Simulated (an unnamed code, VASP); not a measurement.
Two plane-wave programs on AlGa3N4

```
Al Ga N
1.0
     4.31733    0.00000    0.00000
     0.00000    4.31733    0.00000
     0.00000    0.00000    4.31733
Al Ga N
1 3 4
Direct
  0.00000 0.00000 0.00000
  0.50000 0.50000 0.00000
  0.50000 0.00000 0.50000
  0.00000 0.50000 0.50000
  0.75550 0.75550 0.24450
  0.75550 0.24450 0.75550
  0.24450 0.75550 0.75550
  0.24450 0.24450 0.24450
```

Alike in both runs: task single point; functional r2SCAN; k mesh 6 × 6 × 6; occupations gaussian, width 0.02 eV; no spin polarisation.

|  | VASP | unnamed code |
| --- | --- | --- |
| version | VASP 6.6.1 | unnamed code |
| potentials or method | VASP PAW PBE potentials, release 64 (Al, Ga_d, N_h) | scalar-relativistic, plane waves, PAW |
| plane-wave cutoff (eV) | 1460 | 500 |
| valence electrons in the cell | 62 | 62 |

```tsv
	VASP	unnamed code	unnamed code less VASP
gap on the k mesh at the Fermi level (eV)	3.56	3.57	+0.004
least direct gap on the mesh (eV)	3.56	3.57	+0.004
pressure (GPa)	25.9	25.0	-0.92
rms of the force components (eV/Å)	0.037	0.000	-0.0367
```

VASP's potentials were made for PBE, not for r2SCAN. Atom by atom the forces differ by 0.037 eV/Å (rms over components).

Run times:

- unnamed code: 11 s of wall time on 2 threads of a virtual AMD Turin (Zen 5), started by `dft run input.yaml --threads 2 --pin off --max-ram 5120MiB --backend cpu --events-out ev --progress --plain --runs-dir out`.

Each run was timed once on a shared host, so it is rough. A run may also have computed things that aren't shown. The unnamed code was a development build.
